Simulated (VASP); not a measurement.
# NClO (P1) in VASP: single point with PBEsol

Aim: the single point of NClO with PBEsol.

All numbers are computed with VASP 6.6.1; they aren't measurements. Logs are shortened: lines on timing, memory, paths and dates and some standing lists are left out, and cuts for length are marked.

## Step 1: The cell of the first run

The typed cell holds 6 atoms: a = 3.566 Å, b = 5.232 Å, c = 5.794 Å, α = 89.99°, β = 85.67°, γ = 90.00°.

## Step 2: Single point, PBEsol

The input, INCAR:

```
SYSTEM = NClO
ALGO = Normal ; EDIFF = 1E-7
ENCUT = 520 ; GGA = PS
ISIF = 2 ; ISMEAR = -1
LASPH = .TRUE. ; LCHARG = .FALSE.
LREAL = .FALSE. ; LWAVE = .FALSE.
NBANDS = 27 ; NELM = 60
PREC = Accurate ; SIGMA = 0.05
```

The input, KPOINTS:

```
k-points
0
G
  6 6 2
  0 0 0
```

The input, POSCAR:

```
NClO
1.0
    3.5645532791     -0.0018234576      0.1072375881
    0.0027399496      5.2322864233     -0.0065808478
    0.2633740179      0.0080319493      5.7881517303
N Cl O
2 2 2
Direct
    0.6910015610     -0.2188030048      0.8443245110
   -0.1951071008      0.2811468484      0.1558170462
    0.2454314241      0.0973417804      0.7759259716
    0.2504920517      0.5972704812      0.2242109623
    0.7059913306      0.6301406860      0.7080862136
   -0.2100986342      0.1300364819      0.2920492553
```

Potentials or basis: VASP PAW PBE potentials, release 64 (N, Cl, O).

Launch:

```sh
cat potpaw_PBE.64/N/POTCAR potpaw_PBE.64/Cl/POTCAR potpaw_PBE.64/O/POTCAR > POTCAR
mpirun -np 1 vasp_std > vasp.out
```

OUTCAR:

```text
SYSTEM = NClO
   EDIFF = 1E-7
   ENCUT = 520
   GGA = PS
   ISIF = 2
   ISMEAR = -1
   LASPH = .TRUE.
   LREAL = .FALSE.
   NELM = 60
   PREC = Accurate

 ion  position               nearest neighbor table
   1  0.691  0.781  0.844-   5 1.12
   2  0.805  0.281  0.156-   6 1.12
   3  0.245  0.097  0.776-
   4  0.250  0.597  0.224-
   5  0.706  0.630  0.708-   1 1.12
   6  0.790  0.130  0.292-   2 1.12

  LATTYP: Found a triclinic cell.
 ALAT       =     6.5704388845
 B/A-ratio  =     0.5427592486
 C/A-ratio  =     0.7963381703
 COS(alpha) =     0.0000257176
 COS(beta)  =     0.0001493964
 COS(gamma) =     0.4762027659

  Lattice vectors:

 A1 = (   3.3011792612,  -0.0098554069,  -5.6809141422)
 A2 = (   3.5645532791,  -0.0018234576,   0.1072375881)
 A3 = (  -0.0027399496,  -5.2322864233,   0.0065808478)

Analysis of symmetry for initial positions (statically):
=====================================================================
 Subroutine PRICEL returns:
 Original cell was already a primitive cell.

 Routine SETGRP: Setting up the symmetry group for a
 triclinic supercell.

 Subroutine GETGRP returns: Found  1 space group operations
 (whereof  1 operations were pure point group operations)
 out of a pool of  2 trial point group operations.

The static configuration has the point symmetry C_1 .

Analysis of symmetry for dynamics (positions and initial velocities):
=====================================================================
 Subroutine PRICEL returns:
 Original cell was already a primitive cell.

 Routine SETGRP: Setting up the symmetry group for a
 triclinic supercell.

 Subroutine GETGRP returns: Found  1 space group operations
 (whereof  1 operations were pure point group operations)
 out of a pool of  2 trial point group operations.

The dynamic configuration has the point symmetry C_1 .

 Subroutine INISYM returns: Found  1 space group operations
 (whereof  1 operations are pure point group operations),
 and found     1 'primitive' translations

----------------------------------------------------------------------------------------

                                     Primitive cell

  volume of cell :     107.8059

  direct lattice vectors                    reciprocal lattice vectors
     3.564553279 -0.001823458  0.107237588     0.280924533 -0.000163187 -0.012782476
     0.002739950  5.232286423 -0.006580848     0.000105892  0.191120641 -0.000270028
     0.263374018  0.008031949  5.788151730    -0.005204593  0.000220318  0.173003237

  length of vectors
     3.566166472  5.232291279  5.794146256     0.281215240  0.191120861  0.173081646

  position of ions in fractional coordinates (direct lattice)
     0.691001561  0.781196995  0.844324511
     0.804892899  0.281146848  0.155817046
     0.245431424  0.097341780  0.775925972
     0.250492052  0.597270481  0.224210962
     0.705991331  0.630140686  0.708086214
     0.789901366  0.130036482  0.292049255

  ion indices of the primitive-cell ions
   primitive index   ion index
                 1           1
                 2           2
                 3           3
                 4           4
                 5           5
                 6           6

----------------------------------------------------------------------------------------

 KPOINTS: k-points

Automatic generation of k-mesh.
 Grid dimensions read from file:
 generate k-points for:    6    6    2

 Generating k-lattice:

  Cartesian coordinates                     Fractional coordinates (reciprocal lattice)
     0.046820755 -0.000027198 -0.002130413     0.166666667 -0.000000000  0.000000000
     0.000017649  0.031853440 -0.000045005     0.000000000  0.166666667 -0.000000000
    -0.002602296  0.000110159  0.086501618    -0.000000000  0.000000000  0.500000000

  Length of vectors
     0.046869207  0.031853477  0.086540823

  Shift w.r.t. Gamma in fractional coordinates (k-lattice)
     0.000000000  0.000000000  0.000000000

 Subroutine IBZKPT returns following result:
 ===========================================

 Found     40 irreducible k-points:

 Following reciprocal coordinates:
            Coordinates               Weight
  0.000000  0.000000  0.000000      1.000000
  0.166667 -0.000000 -0.000000      2.000000
  0.333333 -0.000000 -0.000000      2.000000
  0.500000 -0.000000 -0.000000      1.000000
  0.000000  0.166667  0.000000      2.000000
  0.166667  0.166667 -0.000000      2.000000
[... 16 lines left out ...]
  0.333333 -0.000000  0.500000      2.000000
  0.500000 -0.000000  0.500000      1.000000
 [... further k-points ...]
   k-points           NKPTS =     40   k-points in BZ     NKDIM =     40   number of bands    NBANDS=     27
   number of dos      NEDOS =    301   number of ions     NIONS =      6
   total plane-waves  NPLWV =  53760
   dimension x,y,z NGX =    28 NGY =   40 NGZ =   48
   dimension x,y,z NGXF=    56 NGYF=   80 NGZF=   96
   ions per type =               2   2   2
   NGX,Y,Z   is equivalent  to a cutoff of  13.05, 12.71, 13.77 a.u.
   NGXF,Y,Z  is equivalent  to a cutoff of  26.11, 25.42, 27.54 a.u.
 SYSTEM =  NClO
   PREC   = accura    normal or accurate (medium, high low for compatibility)
   ISTART =      0    job   : 0-new  1-cont  2-samecut
   ICHARG =      2    charge: 1-file 2-atom 10-const
   ISPIN  =      1    spin polarized calculation?
   LNONCOLLINEAR =      F non collinear calculations
   LSORBIT =      F    spin-orbit coupling
   LASPH  =      T    aspherical Exc in radial PAW
   ENCUT  =  520.0 eV  38.22 Ry    6.18 a.u.   6.63  9.73 10.77*2*pi/ulx,y,z
   NELM   =     60;   NELMIN=  2; NELMDL= -5     # of ELM steps
   EDIFF  = 0.1E-06   stopping-criterion for ELM
   LREAL  =      F    real-space projection
   EDIFFG = 0.1E-05   stopping-criterion for IOM
   NSW    =      0    number of steps for IOM
   IBRION =     -1    ionic relax: 0-MD 1-quasi-New 2-CG
   NFREE  =      0    steps in history (QN), initial steepest desc. (CG)
   ISIF   =      2    stress and relaxation
   ISYM   =      2    0-nonsym 1-usesym 2-fastsym
   POTIM  = 0.5000    time-step for ionic-motion
   TEBEG  =    0.0;   TEEND  =   0.0 temperature during run
   PSTRESS=    0.0 pullay stress
   NELECT =      36.0000    total number of electrons
   NUPDOWN=      -1.0000    fix difference up-down
   EMIN   =  10.00;   EMAX   =-10.00  energy-range for DOS
   EFERMI =   0.00;   METHOD = LEGACY
   ISMEAR =    -1;   SIGMA  =   0.05  broadening in eV -4-tet -1-fermi 0-gaus
   EFERMI_NEDOS =   21; number of points for ismear=-14 and -15
   IALGO  =     38    algorithm
   IMIX   =      4    mixing-type and parameters
     AMIX     =   0.40;   BMIX     =  1.00
     AMIX_MAG =   1.60;   BMIX_MAG =  1.00
  volume/ion in A,a.u.               =      17.97       121.25
  Fermi-wavevector in a.u.,A,eV,Ry     =   1.135782  2.146316 17.551513  1.290000
  Thomas-Fermi vector in A             =   2.272486
   LORBIT       =      0    0 simple, 1 ext, 2 COOP (PROOUT), +10 PAW based schemes
   GGA     = PS    functional components
   LHFCALC =     F    Hartree Fock is set to
   AEXX    =    0.0000 exact exchange contribution
   IVDW    =     0    specifies the selected vdW correction
   LEPSILON=     F    determine dielectric tensor
   LRPA    =     F    only Hartree local field effects (RPA)
 non-spin polarized calculation
  energy-cutoff  :      520.00
  volume of cell :      107.81
 maximum number of plane-waves:      2929
 NGX is ok and might be reduce to    28
   NGX = 13   NGY = 19   NGZ = 21

 number of electron      35.9999995 magnetization

 Free energy of the ion-electron system (eV)
  ---------------------------------------------------
  ext. energy  EPLUGINS =         0.00000000
  ---------------------------------------------------
  free energy    TOTEN  =       -31.39206750 eV

  energy without entropy =      -31.39206749  energy(sigma->0) =      -31.39206749

 E-fermi :   0.3793     XC(G=0):  -8.5612

 val. band max:       -0.4621853974   @ k =   0.1667  -0.0000   0.5000
 cond. band min:       1.1473687830   @ k =   0.0000   0.0000   0.0000
 fundamental gap:      1.6095541804
 Fermi energy:         0.3793466372

 k-point     1 :       0.0000    0.0000    0.0000
  band No.  band energies     occupation
      1     -27.5873      2.00000
      2     -27.5637      2.00000
      3     -13.7587      2.00000
      4     -13.4497      2.00000
      5     -11.3098      2.00000
      6     -11.2885      2.00000
[... 19 lines left out ...]
     26       9.6972      0.00000
     27      11.3865      0.00000

 k-point     2 :       0.1667   -0.0000   -0.0000
  band No.  band energies     occupation
      1     -27.5810      2.00000
      2     -27.5586      2.00000
      3     -13.6817      2.00000
      4     -13.3606      2.00000
      5     -11.3435      2.00000
      6     -11.2730      2.00000
[... 19 lines left out ...]
     26      10.1562      0.00000
     27      11.2178      0.00000

 k-point     3 :       0.3333   -0.0000   -0.0000
  band No.  band energies     occupation
      1     -27.5685      2.00000
      2     -27.5480      2.00000
      3     -13.5130      2.00000
      4     -13.1647      2.00000
      5     -11.3883      2.00000
      6     -11.2941      2.00000
[... 19 lines left out ...]
     26      10.2220      0.00000
     27      11.1089      0.00000

 k-point     4 :       0.5000   -0.0000   -0.0000
  band No.  band energies     occupation
      1     -27.5622      2.00000
      2     -27.5427      2.00000
      3     -13.4194      2.00000
      4     -13.0557      2.00000
      5     -11.4073      2.00000
      6     -11.3279      2.00000
[... 19 lines left out ...]
     26      10.4854      0.00000
     27      10.4950      0.00000
[... 516 lines left out ...]
      4     -13.3887      2.00000
      5     -11.4302      2.00000
      6     -11.1123      2.00000
[... 19 lines left out ...]
     26      10.2953      0.00000
     27      10.7615      0.00000

 k-point    23 :       0.3333   -0.0000    0.5000
  band No.  band energies     occupation
      1     -27.5608      2.00000
      2     -27.5553      2.00000
      3     -13.4706      2.00000
      4     -13.2215      2.00000
      5     -11.3995      2.00000
      6     -11.2620      2.00000
[... 19 lines left out ...]
     26      10.5502      0.00000
     27      10.8045      0.00000

 k-point    24 :       0.5000   -0.0000    0.5000
  band No.  band energies     occupation
      1     -27.5547      2.00000
      2     -27.5499      2.00000
      3     -13.3407      2.00000
      4     -13.1310      2.00000
      5     -11.4173      2.00000
      6     -11.3277      2.00000
[... 19 lines left out ...]
     26      10.6591      0.00000
     27      11.1230      0.00000

 [... further k-points ...]

------------------------ aborting loop because EDIFF is reached ----------------------------------------

  FORCE on cell =-STRESS in cart. coord.  units (eV):
  Direction    XX          YY          ZZ          XY          YZ          ZX
  --------------------------------------------------------------------------------------
  -------------------------------------------------------------------------------------
  Total       -0.1601858      2.3091358      2.2988459      0.0014174      0.0000730     -0.0628506
  in kB       -2.3806313     34.3176500     34.1647247      0.0210646      0.0010853     -0.9340656
  external PRESSURE =      22.0339145 kB  Pullay stress =       0.0000000 kB

 VOLUME and BASIS-vectors are now :
 -----------------------------------------------------------------------------
  energy-cutoff  :      520.00
  volume of cell :      107.81
      direct lattice vectors                 reciprocal lattice vectors
     3.564553279 -0.001823458  0.107237588     0.280924533 -0.000163187 -0.012782476
     0.002739950  5.232286423 -0.006580848     0.000105892  0.191120641 -0.000270028
     0.263374018  0.008031949  5.788151730    -0.005204593  0.000220318  0.173003237

 POSITION                                       TOTAL-FORCE (eV/Angst)
 -----------------------------------------------------------------------------------
      2.68763      4.09297      4.95604        -0.042559      1.626056      1.601886
      2.91089      1.47082      0.98636         0.044328      1.621678     -1.605696
      1.07948      0.51510      4.51686         0.009880     -0.007980      0.000207
      0.95358      3.12643      1.32070        -0.009734     -0.007968     -0.000290
      2.70476      3.30148      4.17007         0.036431     -1.618156     -1.605480
      2.89292      0.68129      1.77428        -0.038345     -1.613629      1.609373
 -----------------------------------------------------------------------------------
    total drift:                               -0.000023     -0.000397      0.000197

  FREE ENERGIE OF THE ION-ELECTRON SYSTEM (eV)
  ---------------------------------------------------
  free  energy   TOTEN  =       -31.3920674989 eV

  energy  without entropy=      -31.3920674856  energy(sigma->0) =      -31.39206749
```

Run time: 95 s. Hardware: 1 thread of Intel Xeon Platinum 8259CL at 2.50GHz (Skylake/Cascade Lake), shared host; peak memory 0.27 GiB.

What came out:

| Property | Result |
| --- | --- |
| Free energy | -31.3921 eV |
| Pressure | 2.2 GPa |
| Largest force | 2.283 eV/Å |
| Band gap on the k mesh | 1.61 eV (least direct gap 1.81 eV) |

Forces on the atoms (eV/Å):
```
N   -0.043  1.626  1.602
N    0.044  1.622 -1.606
Cl   0.010 -0.008  0.000
Cl  -0.010 -0.008  0.000
O    0.036 -1.618 -1.605
O   -0.038 -1.614  1.609
```

Stress tensor (GPa, compression positive):
```
-0.24  0.00 -0.09
 0.00  3.43  0.00
-0.09  0.00  3.42
```

Caveat: the k points lie up to 0.54 Å⁻¹ apart; the standard files for N, O and F lose accuracy on very short bonds; the PAW data sets were made with another functional, which shifts forces and pressure a little.
